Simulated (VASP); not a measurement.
# TiSe (Pm-3m) in VASP: a series of runs, part 2 of 2

VASP 6.6.1. The steps go on from the part before.

## (3) Relaxation of cell and atoms, PBE, collinear spin

This run uses another cell than the first one, of 17.99 Å³/atom.

File INCAR:

```
PREC = Accurate ; ENCUT = 600
EDIFF = 1E-6 ; ISMEAR = 0
SIGMA = 0.1 ; LREAL = False
LASPH = True ; NELM = 150
ALGO = Normal ; ISIF = 3
LWAVE = False ; LCHARG = False
ISPIN = 2 ; MAGMOM = 1 0
LORBIT = 11 ; LMAXMIX = 4
GGA = PE ; IBRION = 2
NSW = 90 ; EDIFFG = -0.04
```

File KPOINTS:

```
Automatic mesh
0
Gamma
  6 6 6
```

File POSCAR:

```
TiSe
1.0
    3.3014765500      0.0000000000      0.0000000000
    0.0000000000      3.3014765500      0.0000000000
    0.0000000000      0.0000000000      3.3014765500
Ti Se
1 1
Direct
    0.0000000000      0.0000000000      0.0000000000
    0.5000000000      0.5000000000      0.5000000000
```

Potentials or basis: VASP PAW PBE potentials, release 64 (Ti_sv, Se).

On the command line:

```console
cat potpaw_PBE.64/Ti_sv/POTCAR potpaw_PBE.64/Se/POTCAR > POTCAR
mpirun -np 1 vasp_std > vasp.out
```

OUTCAR:

```text
PREC = Accurate
   ENCUT = 600
   EDIFF = 1E-6
   ISMEAR = 0
   LREAL = False
   LASPH = True
   NELM = 150
   ISIF = 3
   ISPIN = 2
   LORBIT = 11
   GGA = PE
   IBRION = 2
   NSW = 90
   EDIFFG = -0.04

 ion  position               nearest neighbor table
   1  0.000  0.000  0.000-
   2  0.500  0.500  0.500-

  LATTYP: Found a simple cubic cell.
 ALAT       =     3.3014765500

  Lattice vectors:

 A1 = (   3.3014765500,   0.0000000000,   0.0000000000)
 A2 = (   0.0000000000,   3.3014765500,   0.0000000000)
 A3 = (   0.0000000000,   0.0000000000,   3.3014765500)

Analysis of symmetry for initial positions (statically):
=====================================================================
 Subroutine PRICEL returns:
 Original cell was already a primitive cell.

 Routine SETGRP: Setting up the symmetry group for a
 simple cubic supercell.

 Subroutine GETGRP returns: Found 48 space group operations
 (whereof 48 operations were pure point group operations)
 out of a pool of 48 trial point group operations.

The static configuration has the point symmetry O_h .

Analysis of symmetry for dynamics (positions and initial velocities):
=====================================================================
 Subroutine PRICEL returns:
 Original cell was already a primitive cell.

 Routine SETGRP: Setting up the symmetry group for a
 simple cubic supercell.

 Subroutine GETGRP returns: Found 48 space group operations
[... 208 lines left out ...]
 fundamental gap:      0.0832476766
 Fermi energy:        10.0333275268

 spin component 1

 k-point     1 :       0.0000    0.0000    0.0000
  band No.  band energies     occupation
      1     -47.4843      1.00000
      2     -23.6915      1.00000
      3     -23.6915      1.00000
      4     -23.6915      1.00000
      5      -6.4213      1.00000
      6       7.8445      1.00000
      7       7.8445      1.00000
      8       8.1613      1.00000
      9       8.1613      1.00000
     10       8.1613      1.00000
     11      11.2222      0.00000
[... 704 lines left out ...]
 number of electron      18.0000005 magnetization       0.0000004

 number of electron      18.0000005 magnetization      -0.0000004

 Free energy of the ion-electron system (eV)
  ---------------------------------------------------
  ext. energy  EPLUGINS =         0.00000000
  ---------------------------------------------------
  free energy    TOTEN  =       -13.01940540 eV

  energy without entropy =      -13.01301413  energy(sigma->0) =      -13.01620976

 E-fermi :   9.3845     XC(G=0): -11.6155

 val. band max:        9.3427453292   @ k =   0.5000   0.3333   0.3333
 cond. band min:       9.4292796309   @ k =   0.5000   0.5000   0.0000
 fundamental gap:      0.0865343016
 Fermi energy:         9.3845045230

 spin component 1

 k-point     1 :       0.0000    0.0000    0.0000
  band No.  band energies     occupation
      1     -48.2283      1.00000
      2     -24.4373      1.00000
      3     -24.4373      1.00000
      4     -24.4373      1.00000
      5      -6.7139      1.00000
      6       7.3634      1.00000
      7       7.3634      1.00000
      8       7.4956      1.00000
      9       7.4956      1.00000
     10       7.4956      1.00000
     11      10.4818      0.00000
[... 696 lines left out ...]
  FREE ENERGIE OF THE ION-ELECTRON SYSTEM (eV)
  ---------------------------------------------------
  free  energy   TOTEN  =       -13.0194053982 eV

  energy  without entropy=      -13.0130141294  energy(sigma->0) =      -13.01620976

 reached required accuracy - stopping structural energy minimisation

 total charge

# of ion       s       p       d       tot
------------------------------------------
    1        2.146   6.077   1.971  10.194
    2        1.451   2.395   0.069   3.916
--------------------------------------------------
tot          3.598   8.472   2.040  14.109

 magnetization (x)

# of ion       s       p       d       tot
------------------------------------------
    1        0.000   0.000  -0.000   0.000
    2        0.000   0.000   0.000   0.000
--------------------------------------------------
tot          0.000   0.000  -0.000   0.000
```

Run time: 1.7 min. Hardware: 1 thread of Intel Xeon 8259CL, shared host; peak memory 0.19 GiB.

Results:

| Item | Value |
| --- | --- |
| Free energy | -13.0194 eV |
| Relaxed volume | 16.48 Å³/atom |
| Relaxed cell | a = 3.206 Å, b = 3.206 Å, c = 3.206 Å, α = 90.00°, β = 90.00°, γ = 90.00° |
| Space group after relaxing (to 0.1 Å) | Pm-3m (No. 221) |
| Energy gained by relaxing | 43.3 meV/atom |
| Ionic steps | 3 |
| Pressure after relaxing | 0.0 GPa |
| Band gap on the k mesh | zero (filled and empty bands overlap) |
| Net moment | 0.00 μB per cell |
| Valence electrons inside the program's atomic spheres | Ti 10.19; Se 3.92 |

The path:
| step | energy change (eV) | largest force (eV/Å) | pressure (GPa) | volume (Å³) |
| --- | --- | --- | --- | --- |
| 1 | 0.0000 | 0.0000 | -8.43 | 35.99 |
| 2 | -0.0527 | 0.0000 | 6.81 | 31.28 |
| 3 | -0.0866 | 0.0000 | 0.01 | 32.96 |

Final structure:
```yaml
crystal:
  lattice:
    - [3.20620, 0.00000, 0.00000]
    - [0.00000, 3.20620, 0.00000]
    - [0.00000, 0.00000, 3.20620]
  atoms:
    - { symbol: Ti, position: [0.00000, 0.00000, 0.00000] }
    - { symbol: Se, position: [0.50000, 0.50000, 0.50000] }
```

## (4) Relaxation of cell and atoms, PBE

File INCAR:

```
PREC = Accurate
ENCUT = 600
EDIFF = 1E-6
ISMEAR = 0
SIGMA = 0.1
LREAL = F
LASPH = T
NELM = 100
ALGO = Normal
ISIF = 3
LWAVE = F
LCHARG = F
GGA = PE
IBRION = 2
NSW = 100
EDIFFG = -0.01
```

File KPOINTS:

```
regular mesh
0
Gamma
  18 18 18
```

File POSCAR:

```
TiSe
1.0
    3.2046198454      0.0000000000      0.0000000000
    0.0000000000      3.2046198454      0.0000000000
    0.0000000000      0.0000000000      3.2046198454
Ti Se
1 1
Direct
    0.0000000000      0.0000000000      0.0000000000
    0.5000000000      0.5000000000      0.5000000000
```

On the command line:

```console
cat potpaw_PBE.64/Ti_sv/POTCAR potpaw_PBE.64/Se/POTCAR > POTCAR
mpirun -np 1 vasp_std > vasp.out
```

Wall time 2.4 min (1 thread of Intel Xeon 8259CL, shared host); peak memory 0.27 GiB.

The run converged. Its results:

- Free energy: -13.0320 eV
- Pressure after relaxing: 0.0 GPa
- Band gap on the k mesh: zero (bands 9 and 10 overlap by 3.91 eV)

Final structure:
```cif
data_structure
_symmetry_space_group_name_H-M 'P 1'
_symmetry_Int_Tables_number 1
_cell_length_a 3.2046
_cell_length_b 3.2046
_cell_length_c 3.2046
_cell_angle_alpha 90.000
_cell_angle_beta 90.000
_cell_angle_gamma 90.000
_cell_volume 32.91
loop_
_atom_site_label
_atom_site_type_symbol
_atom_site_fract_x
_atom_site_fract_y
_atom_site_fract_z
_atom_site_occupancy
Ti1 Ti 0.00000 0.00000 0.00000 1
Se1 Se 0.50000 0.50000 0.50000 1
```

Levels at points of the mesh, in eV from the Fermi level:
```csv
k point,band 5,band 6,band 7,band 8,band 9,band 10,band 11,band 12,band 13
"(0.00, 0.00, 0.00)",-15.98,-1.89,-1.89,-1.76,-1.76,-1.76,1.24,1.24,1.24
"(0.50, 0.00, 0.00)",-14.53,-8.02,-2.60,-2.60,-1.06,1.42,1.93,3.49,3.49
"(0.50, 0.50, 0.00)",-13.78,-6.06,-6.06,-1.94,-0.13,0.18,0.18,0.87,2.10
"(0.50, 0.50, 0.50)",-12.44,-6.32,-6.32,-6.32,2.16,2.16,2.32,2.32,2.32
```

Caveat: the relaxation stopped at its first step, so nothing moved.

## (5) Summary

```csv
task,spin,cell,k mesh,cutoff (eV),gap on the mesh (eV),pressure (GPa)
single point,off,"a = 3.204 Å, 2 atoms",18 × 18 × 18,520,none,0.1
relaxation of cell and atoms,collinear,"relaxed from a = 3.301 Å, 2 atoms",6 × 6 × 6,600,none,0.0
relaxation of cell and atoms,off,"relaxed from a = 3.205 Å, 2 atoms",18 × 18 × 18,600,none,0.0
```

Alike in all rows: level PBE; potentials or basis VASP PAW PBE potentials, release 64 (Ti_sv, Se); smearing gaussian 0.1 eV.

Caveats: the relaxation stopped at its first step, so nothing moved (at least some runs).

Absolute energies hang on the potentials; compare differences alone.

The gap in the log of VASP goes by the Fermi energy; the results here count the filled bands.